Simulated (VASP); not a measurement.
# CaCu3C2 (P4/mmm) in VASP: a series of runs

Runs on CaCu3C2. Level: PBE. Tasks: single point.

Program: VASP 6.6.1. These are calculated values, not measurements. Logs are shortened: lines on timing, memory, paths and dates and some standing lists are left out, and cuts for length are marked.

**1. The cell of the first run**

The structure is tetragonal, space group P4/mmm (No. 123). The conventional cell has a = 2.879 Å, b = 2.879 Å, c = 9.251 Å, α = 90.00°, β = 90.00°, γ = 90.00°. Ca (site symmetry 4/mmm) has 2 C at 2.72 Å and 4 Ca at 2.88 Å and 8 Cu at 3.04 Å within 3.6 Å. Within 3.1 Å of Cu (site symmetry 4/mmm) lie 6 Cu at 2.36 to 2.88 Å and 8 C at 2.79 Å. Within 2.9 Å of Cu (site symmetry 4mm) lie 4 C at 2.09 Å and 5 Cu at 2.36 to 2.88 Å. Within 2.9 Å of C (site symmetry 4mm) lie 8 Cu at 2.09 to 2.79 Å and 1 Ca at 2.72 Å and 4 C at 2.88 Å.

The cell was generated, and may not be a known phase.

**2. Single point, PBE**

The input, INCAR:

```
SYSTEM = CaCu3C2
ALGO = Normal ; EDIFF = 1E-7
ENCUT = 520 ; GGA = PE
ISIF = 2 ; ISMEAR = 0
LASPH = .TRUE. ; LCHARG = .TRUE.
LELF = .TRUE. ; LREAL = .FALSE.
LVHAR = .TRUE. ; LWAVE = .FALSE.
NBANDS = 34 ; NELM = 60
PREC = Accurate ; SIGMA = 0.1
```

The input, KPOINTS:

```
k-points
0
G
  6 6 2
  0 0 0
```

The input, POSCAR:

```
CaCu3C2
1.0
    2.8793588640      0.0000000000      0.0000000000
    0.0000000000      2.8793588640      0.0000000000
    0.0000000000      0.0000000000      9.2505650422
Ca Cu C
1 3 2
Direct
    0.5000000000      0.5000000000      0.5000000000
    0.0000000000      0.0000000000      0.0000000000
    0.0000000000      0.0000000000      0.7446863317
    0.0000000000      0.0000000000      0.2553136683
    0.5000000000      0.5000000000      0.7944125335
    0.5000000000      0.5000000000      0.2055874665
```

Potentials or basis: VASP PAW PBE potentials, release 64 (Ca_sv, Cu, C).

The run is started by

```console
$ cat potpaw_PBE.64/Ca_sv/POTCAR potpaw_PBE.64/Cu/POTCAR potpaw_PBE.64/C/POTCAR > POTCAR
$ mpirun -np 1 vasp_std > vasp.out
```

OUTCAR:

```text
SYSTEM = CaCu3C2
   EDIFF = 1E-7
   ENCUT = 520
   GGA = PE
   ISIF = 2
   ISMEAR = 0
   LASPH = .TRUE.
   LREAL = .FALSE.
   NELM = 60
   PREC = Accurate

 ion  position               nearest neighbor table
   1  0.500  0.500  0.500-
   2  0.000  0.000  0.000-   3 2.36   4 2.36
   3  0.000  0.000  0.745-   5 2.09   5 2.09   5 2.09   5 2.09   2 2.36
   4  0.000  0.000  0.255-   6 2.09   6 2.09   6 2.09   6 2.09   2 2.36
   5  0.500  0.500  0.794-   3 2.09   3 2.09   3 2.09   3 2.09
   6  0.500  0.500  0.206-   4 2.09   4 2.09   4 2.09   4 2.09

  LATTYP: Found a simple tetragonal cell.
 ALAT       =     2.8793588640
 C/A-ratio  =     3.2127169551

  Lattice vectors:

 A1 = (   2.8793588640,   0.0000000000,   0.0000000000)
 A2 = (   0.0000000000,   2.8793588640,   0.0000000000)
 A3 = (   0.0000000000,   0.0000000000,   9.2505650422)

Analysis of symmetry for initial positions (statically):
=====================================================================
 Subroutine PRICEL returns:
 Original cell was already a primitive cell.

 Routine SETGRP: Setting up the symmetry group for a
 simple tetragonal supercell.

 Subroutine GETGRP returns: Found 16 space group operations
 (whereof 16 operations were pure point group operations)
 out of a pool of 16 trial point group operations.

The static configuration has the point symmetry D_4h.

Analysis of symmetry for dynamics (positions and initial velocities):
=====================================================================
 Subroutine PRICEL returns:
 Original cell was already a primitive cell.

 Routine SETGRP: Setting up the symmetry group for a
 simple tetragonal supercell.

 Subroutine GETGRP returns: Found 16 space group operations
 (whereof 16 operations were pure point group operations)
 out of a pool of 16 trial point group operations.

The dynamic configuration has the point symmetry D_4h.

 Subroutine INISYM returns: Found 16 space group operations
 (whereof 16 operations are pure point group operations),
 and found     1 'primitive' translations

----------------------------------------------------------------------------------------

                                     Primitive cell

  volume of cell :      76.6937

  direct lattice vectors                    reciprocal lattice vectors
     2.879358864  0.000000000  0.000000000     0.347299537  0.000000000  0.000000000
     0.000000000  2.879358864  0.000000000     0.000000000  0.347299537  0.000000000
[... 92 lines left out ...]
   IBRION =     -1    ionic relax: 0-MD 1-quasi-New 2-CG
   NFREE  =      0    steps in history (QN), initial steepest desc. (CG)
   ISIF   =      2    stress and relaxation
   ISYM   =      2    0-nonsym 1-usesym 2-fastsym
   POTIM  = 0.5000    time-step for ionic-motion
   TEBEG  =    0.0;   TEEND  =   0.0 temperature during run
   PSTRESS=    0.0 pullay stress
   NELECT =      51.0000    total number of electrons
   NUPDOWN=      -1.0000    fix difference up-down
   EMIN   =  10.00;   EMAX   =-10.00  energy-range for DOS
   EFERMI =   0.00;   METHOD = LEGACY
   ISMEAR =     0;   SIGMA  =   0.10  broadening in eV -4-tet -1-fermi 0-gaus
   EFERMI_NEDOS =   21; number of points for ismear=-14 and -15
   IALGO  =     38    algorithm
   IMIX   =      4    mixing-type and parameters
     AMIX     =   0.40;   BMIX     =  1.00
     AMIX_MAG =   1.60;   BMIX_MAG =  1.00
  volume/ion in A,a.u.               =      12.78        86.26
  Fermi-wavevector in a.u.,A,eV,Ry     =   1.428932  2.700290 27.781016  2.041847
  Thomas-Fermi vector in A             =   2.548940
   LORBIT       =      0    0 simple, 1 ext, 2 COOP (PROOUT), +10 PAW based schemes
   GGA     = PE    functional components
   LHFCALC =     F    Hartree Fock is set to
   AEXX    =    0.0000 exact exchange contribution
   IVDW    =     0    specifies the selected vdW correction
   LEPSILON=     F    determine dielectric tensor
   LRPA    =     F    only Hartree local field effects (RPA)
 non-spin polarized calculation
 Gauss-broadening in eV      SIGMA  =   0.10
  energy-cutoff  :      520.00
  volume of cell :       76.69
 maximum number of plane-waves:      2089
 NGX is ok and might be reduce to    24

 number of electron      50.9999984 magnetization

 Free energy of the ion-electron system (eV)
  ---------------------------------------------------
  ext. energy  EPLUGINS =         0.00000000
  ---------------------------------------------------
  free energy    TOTEN  =       -24.03028605 eV

  energy without entropy =      -24.01236010  energy(sigma->0) =      -24.02132308

 E-fermi :   6.1625     XC(G=0): -11.5062

 val. band max:        6.1483608325   @ k =   0.5000   0.1667   0.5000
 cond. band min:       6.1738009417   @ k =   0.1667   0.1667   0.5000
 fundamental gap:      0.0254401093
 Fermi energy:         6.1624956001

 k-point     1 :       0.0000    0.0000    0.0000
  band No.  band energies     occupation
      1     -34.9215      2.00000
      2     -15.9042      2.00000
      3     -15.4448      2.00000
      4     -15.4448      2.00000
      5      -6.6413      2.00000
      6      -6.2571      2.00000
[... 729 lines left out ...]
     33      11.4148      0.00000
     34      11.5412      0.00000

------------------------ aborting loop because EDIFF is reached ----------------------------------------

  FORCE on cell =-STRESS in cart. coord.  units (eV):
  Direction    XX          YY          ZZ          XY          YZ          ZX
  --------------------------------------------------------------------------------------
  -------------------------------------------------------------------------------------
  Total        0.2331389      0.2331389      0.1256483      0.0000000      0.0000000     -0.0000000
  in kB        4.8704090      4.8704090      2.6248667      0.0000000      0.0000000     -0.0000000
  external PRESSURE =       4.1218949 kB  Pullay stress =       0.0000000 kB

 VOLUME and BASIS-vectors are now :
 -----------------------------------------------------------------------------
  energy-cutoff  :      520.00
  volume of cell :       76.69
      direct lattice vectors                 reciprocal lattice vectors
     2.879358864  0.000000000  0.000000000     0.347299537  0.000000000  0.000000000
     0.000000000  2.879358864  0.000000000     0.000000000  0.347299537  0.000000000
     0.000000000  0.000000000  9.250565042     0.000000000  0.000000000  0.108101505

 POSITION                                       TOTAL-FORCE (eV/Angst)
 -----------------------------------------------------------------------------------
      1.43968      1.43968      4.62528         0.000000      0.000000      0.000000
      0.00000      0.00000      0.00000         0.000000      0.000000      0.000000
      0.00000      0.00000      6.88877         0.000000     -0.000000     -0.028558
      0.00000      0.00000      2.36180        -0.000000     -0.000000      0.028558
      1.43968      1.43968      7.34876         0.000000      0.000000      0.006271
      1.43968      1.43968      1.90180         0.000000      0.000000     -0.006271
 -----------------------------------------------------------------------------------
    total drift:                                0.000000      0.000000     -0.000000

  FREE ENERGIE OF THE ION-ELECTRON SYSTEM (eV)
  ---------------------------------------------------
  free  energy   TOTEN  =       -24.0302860524 eV

  energy  without entropy=      -24.0123601009  energy(sigma->0) =      -24.02132308
```

Run time: 74 s. Hardware: 1 thread of Intel Xeon Platinum 8259CL at 2.50GHz (Skylake/Cascade Lake), shared host; peak memory 0.21 GiB.

Results:

| Quantity | Value |
| --- | --- |
| Free energy | -24.0303 eV |
| Pressure | 0.4 GPa |
| Largest force | 0.029 eV/Å |
| Band gap on the k mesh | zero (an odd number of electrons rules out a gap without spin polarisation) |

Forces in eV/Å, atoms in the order of the input:
```
Ca   0.000  0.000  0.000
Cu   0.000  0.000  0.000
Cu   0.000  0.000 -0.029
Cu   0.000  0.000  0.029
C    0.000  0.000  0.006
C    0.000  0.000 -0.006
```

Levels at points of the mesh, in eV from the Fermi level:
```tsv
k point	band 22	band 23	band 24	band 25	band 26	band 27	band 28	band 29
(0.00, 0.00, 0.00)	-2.03	-1.73	-0.60	0.44	0.44	0.56	0.56	1.00
(0.50, 0.00, 0.00)	-1.94	-1.58	-1.50	-0.23	0.15	0.38	1.12	3.16
(0.50, 0.50, 0.00)	-1.91	-1.91	-1.53	-1.49	-1.31	0.38	0.78	2.65
(0.00, 0.00, 0.50)	-2.02	-1.73	-0.43	0.35	0.35	0.65	0.65	1.00
(0.50, 0.00, 0.50)	-1.94	-1.75	-1.39	-0.45	0.04	0.68	1.17	3.19
(0.50, 0.50, 0.50)	-1.86	-1.86	-1.53	-1.49	-1.38	0.26	0.84	2.36
```

Caveat: the k points lie up to 0.36 Å⁻¹ apart, too coarse for converged energies and pressures of a metal.

**3. Single point, PBE**

This run uses another cell than the first one, of 16.85 Å³/atom.

The input, INCAR:

```
PREC = Accurate
ENCUT = 520
EDIFF = 1E-7
ISMEAR = 0
SIGMA = 0.1
LREAL = F
LASPH = T
NELM = 100
ALGO = Normal
ISIF = 2
LWAVE = F
LCHARG = F
GGA = PE
NBANDS = 34
```

The input, KPOINTS:

```
Automatic mesh
0
Gamma
  6 6 2
```

The input, POSCAR:

```
CaCu3C2
1.0
    3.1157223600      0.0000000000      0.0000000000
    0.0000000000      3.1157223600      0.0000000000
    0.0000000000      0.0000000000     10.4152601400
Ca Cu C
1 3 2
Direct
    0.5000000000      0.5000000000      0.5000000000
    0.0000000000      0.0000000000      0.0000000000
    0.0000000000      0.0000000000      0.7145522800
    0.0000000000      0.0000000000      0.2854477200
    0.5000000000      0.5000000000      0.8473602500
    0.5000000000      0.5000000000      0.1526397500
```

Potentials or basis: VASP PAW PBE potentials, release 64 (Ca_sv, Cu, C).

The run is started by

```console
$ cat potpaw_PBE.64/Ca_sv/POTCAR potpaw_PBE.64/Cu/POTCAR potpaw_PBE.64/C/POTCAR > POTCAR
$ mpirun -np 1 vasp_std > vasp.out
```

Wall time 99 s (1 thread of Intel Xeon Platinum 8259CL at 2.50GHz (Skylake/Cascade Lake), shared host); peak memory 0.24 GiB.

The run converged. Its results:

```
Free energy            : -20.9097 eV
Pressure               : -16.0 GPa
Largest force          : 1.361 eV/Å
Band gap on the k mesh : zero (an odd number of electrons rules out a gap without spin polarisation)
```

Forces on the atoms (eV/Å):
```
Ca   0.000  0.000  0.000
Cu   0.000  0.000  0.000
Cu   0.000  0.000  1.361
Cu   0.000  0.000 -1.361
C    0.000  0.000 -0.381
C    0.000  0.000  0.381
```

Stress tensor (GPa, compression positive):
```
-14.59   0.00   0.00
  0.00 -14.59   0.00
  0.00   0.00 -18.70
```

Levels at points of the mesh, in eV from the Fermi level:
```
           k point  band 22  band 23  band 24  band 25  band 26  band 27  band 28  band 29  band 30  band 31
(0.00, 0.00, 0.00)    -1.83    -1.70    -1.01     1.05     1.05     1.46     1.55     1.55     1.61     1.73
(0.50, 0.00, 0.00)    -1.76    -1.68    -1.37    -0.18    -0.15    -0.02     1.27     1.91     1.96     3.28
(0.50, 0.50, 0.00)    -1.49    -1.49    -0.56    -0.56    -0.32     0.91     1.40     2.43     2.46     2.46
(0.00, 0.00, 0.50)    -1.70    -1.65    -0.25    -0.08     1.04     1.04     1.57     1.57     1.73     2.54
(0.50, 0.00, 0.50)    -1.76    -1.70    -1.37    -0.37    -0.33     0.02     1.60     1.91     1.96     3.75
(0.50, 0.50, 0.50)    -1.65    -1.50    -0.40    -0.40    -0.32     0.92     1.36     2.10     2.10     2.25
```

Caveat: the cell stands under tension; forces of over 1 eV/Å act on the atoms, so gaps and moduli don't describe the material at rest.

**4. Single point, PBE**

This run uses another cell than the first one, of 12.74 Å³/atom.

The input, INCAR:

```
SYSTEM = CaCu3C2
  PREC = Accurate
  ENCUT = 520
  EDIFF = 1E-7
  ISMEAR = 0
  SIGMA = 0.1
  LREAL = .False.
  LASPH = .True.
  NELM = 80
  ALGO = Normal
  ISIF = 2
  LWAVE = .False.
  LCHARG = .False.
  GGA = PE
  NBANDS = 34
```

The input, KPOINTS:

```
regular mesh
0
Gamma
  14 14 4
  0 0 0
```

The input, POSCAR:

```
CaCu3C2
1.0
    2.8701074637      0.0000000000      0.0000000000
    0.0000000000      2.8701074637      0.0000000000
    0.0000000000      0.0000000000      9.2760706791
Ca Cu C
1 3 2
Direct
    0.5000000000      0.5000000000      0.5000000000
    0.0000000000      0.0000000000      0.0000000000
    0.0000000000      0.0000000000      0.7444389085
    0.0000000000      0.0000000000      0.2555610915
    0.5000000000      0.5000000000      0.7972208393
    0.5000000000      0.5000000000      0.2027791607
```

The run is started by

```console
$ cat potpaw_PBE.64/Ca_sv/POTCAR potpaw_PBE.64/Cu/POTCAR potpaw_PBE.64/C/POTCAR > POTCAR
$ mpirun -np 1 vasp_std > vasp.out
```

Run time: 8.2 min. Hardware: 1 thread of Intel Xeon Platinum 8259CL at 2.50GHz (Skylake/Cascade Lake), shared host; peak memory 0.38 GiB.

Results (log left out):

```
Free energy            : -24.0199 eV
Pressure               : 0.5 GPa
Largest force          : 0.030 eV/Å
Band gap on the k mesh : zero (an odd number of electrons rules out a gap without spin polarisation)
```

Forces on the atoms (eV/Å):
```
Ca   0.000  0.000  0.000
Cu   0.000  0.000  0.000
Cu   0.000  0.000 -0.022
Cu   0.000  0.000  0.022
C    0.000  0.000  0.030
C    0.000  0.000 -0.030
```

Stress tensor (GPa, compression positive):
```
0.59 0.00 0.00
0.00 0.59 0.00
0.00 0.00 0.20
```

Levels at points of the mesh, in eV from the Fermi level:
| k point | band 22 | band 23 | band 24 | band 25 | band 26 | band 27 | band 28 | band 29 |
| --- | --- | --- | --- | --- | --- | --- | --- | --- |
| (0.00, 0.00, 0.00) | -2.10 | -1.80 | -0.65 | 0.40 | 0.40 | 0.54 | 0.54 | 0.97 |
| (0.50, 0.00, 0.00) | -2.01 | -1.65 | -1.64 | -0.35 | 0.10 | 0.29 | 1.10 | 3.07 |
| (0.50, 0.50, 0.00) | -1.98 | -1.98 | -1.61 | -1.56 | -1.36 | 0.41 | 0.79 | 2.62 |
| (0.00, 0.00, 0.50) | -2.10 | -1.80 | -0.45 | 0.32 | 0.32 | 0.62 | 0.62 | 0.97 |
| (0.50, 0.00, 0.50) | -2.02 | -1.81 | -1.55 | -0.54 | -0.02 | 0.60 | 1.15 | 3.09 |
| (0.50, 0.50, 0.50) | -1.92 | -1.92 | -1.61 | -1.56 | -1.41 | 0.31 | 0.84 | 2.33 |

**5. Summary**

| cell | k mesh | gap on the mesh (eV) | pressure (GPa) | largest force (eV/Å) |
| --- | --- | --- | --- | --- |
| a = 2.879, b = 2.879, c = 9.251 Å, 6 atoms, atomic positions A | 6 × 6 × 2 | none | 0.4 | 0.03 |
| a = 3.116, b = 3.116, c = 10.415 Å, 6 atoms, atomic positions B | 6 × 6 × 2 | none | -16.0 | 1.36 |
| a = 2.870, b = 2.870, c = 9.276 Å, 6 atoms, atomic positions C | 14 × 14 × 4 | none | 0.5 | 0.03 |

Alike in all rows: task single point; level PBE; potentials or basis VASP PAW PBE potentials, release 64 (Ca_sv, Cu, C); no spin polarisation; cutoff (eV) 520; smearing gaussian 0.1 eV.

Caveats: some runs use coarse meshes; the cell stands under tension (at least some runs); forces of over 1 eV/Å act on the atoms, so gaps and moduli don't describe the material at rest (at least some runs).

Absolute energies hang on the potentials; compare differences alone.

The gap in the log of VASP goes by the Fermi energy; the results here count the filled bands.